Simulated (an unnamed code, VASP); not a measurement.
# One calculation of CuF, two programs

The input POSCAR:

```
CuF
1.0
    3.5086571413      0.0000000000      0.0000000000
   -1.7543285706      3.0385862175      0.0000000000
    0.0000000000      0.0000000000      5.0825199480
Cu F
2 2
Direct
    0.3333333333      0.6666666667      0.2500000000
    0.6666666667      0.3333333333      0.7500000000
    0.6666666667      0.3333333333      0.2500000000
    0.3333333333      0.6666666667      0.7500000000
```

File INCAR.step1:

```
SYSTEM = CuF
PREC = Accurate
ENCUT = 900
ISMEAR = -1
SIGMA = 0.02
LREAL = .FALSE.
LASPH = .TRUE.
NELM = 120
NBANDS = 34
GGA = PE
ALGO = Normal
EDIFF = 1E-5
LWAVE = .TRUE.
LCHARG = .FALSE.
GGA_COMPAT = .FALSE.
```

Contents of INCAR.step2:

```
SYSTEM = CuF
PREC = Accurate
ENCUT = 900
EDIFF = 1E-6
ISMEAR = -1
SIGMA = 0.02
LREAL = .FALSE.
LASPH = .TRUE.
NELM = 120
ALGO = Normal
ISIF = 2
LWAVE = .FALSE.
LCHARG = .FALSE.
METAGGA = R2SCAN
LMIXTAU = .TRUE.
NBANDS = 34
ISTART = 1
GGA_COMPAT = .FALSE.
```

File KPOINTS:

```
regular mesh
0
G
  9 9 4
  0 0 0
```

Input for the unnamed code:

```yaml
crystal:
  lattice:
    - [3.5086571413, 0.0, 0.0]
    - [-1.7543285706, 3.0385862175, 0.0]
    - [0.0, 0.0, 5.082519948]
  atoms:
    - { symbol: Cu, position: [0.3333333333, 0.6666666667, 0.25] }
    - { symbol: Cu, position: [0.6666666667, 0.3333333333, 0.75] }
    - { symbol: F, position: [0.6666666667, 0.3333333333, 0.25] }
    - { symbol: F, position: [0.3333333333, 0.6666666667, 0.75] }
kpoints:
  mp_grid: { grid: [9, 9, 4] }
hamiltonian:
  xc: r2scan
scf:
  occupations: { method: fermi_dirac, width: 0.02 }
  n_extra_bands: 5
output:
  forces: true
  stress: true
  eigenvalues: true
```

Alike in both runs: task single point; functional r2SCAN; k mesh 9 × 9 × 4; occupations fermi-dirac, width 0.02 eV; no spin polarisation.

|  | VASP | unnamed code |
| --- | --- | --- |
| version | VASP 6.6.1 | unnamed code |
| potentials or method | VASP PAW PBE potentials, release 64 (Cu_sv_GW, F) | plane waves, PAW |
| plane-wave cutoff (eV) | 900 | 500 |
| valence electrons in the cell | 52 | 52 |

```csv
,VASP,unnamed code,unnamed code less VASP
pressure (GPa),-0.3,0.0,+0.31
"traceless stress, the component that is largest in VASP (GPa)",0.07,-0.02,-0.088
```

VASP's potentials were made for PBE, not for r2SCAN. The functional is the same, so the differences come from potentials, cutoffs and numerics.

Time and hardware:

- unnamed code: 4 s of wall time on 2 threads of an Arm Neoverse V2, started by `dft run input.yaml --threads 2 --pin off --max-ram 2764MiB --backend cpu --events-out ev --progress --plain --runs-dir out`.

Each run was timed once on a shared host, so it is rough. A time includes anything else that the run computed. The unnamed code was a development build. These times show the scale of the cost.
